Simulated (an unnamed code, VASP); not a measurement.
# Two plane-wave programs on Mo

```xyz
1
Lattice="-1.5807 1.5807 1.5807 1.5807 -1.5807 1.5807 1.5807 1.5807 -1.5807" Properties=species:S:1:pos:R:3 pbc="T T T"
Mo    0.0000    0.0000    0.0000
```

Alike in both runs: functional PBE; k mesh 17 × 17 × 17; occupations methfessel-paxton of order 1, width 0.1 eV; no spin polarisation.

The unnamed code relaxed the structure, and its values are those at the end. VASP's run is a single point on that final structure, the one shown.

|  | VASP | unnamed code |
| --- | --- | --- |
| version | VASP 6.6.1 | unnamed code |
| potentials or method | VASP PAW PBE potentials, release 64 (Mo_sv) | plane-wave PAW DFT |
| plane-wave cutoff (eV) | 500 | 420 |
| valence electrons in the cell | 14 | 14 |

```csv
,VASP,unnamed code,unnamed code less VASP
pressure (GPa),0.5,0.0,-0.52
```

Run times:

|  | unnamed code | VASP |
| --- | --- | --- |
| wall time | 1.3 s | not given |
| run on | 5 threads | 1 core |
| processor | AMD EPYC 7R13 (Zen 3) | Intel Xeon 8259CL |
| launch command | `dft run input.yaml --threads 5 --pin off --max-ram 38625MiB --backend cpu --events-out ev --progress --plain --runs-dir out` | `mpirun -np 1 vasp_std > vasp.out` |

Each time is that of a single run on a host shared with other jobs, which can slow it. The unnamed code's time covers its whole relaxation, of 4 steps. The unnamed code was a development build. These times show the scale of the cost.
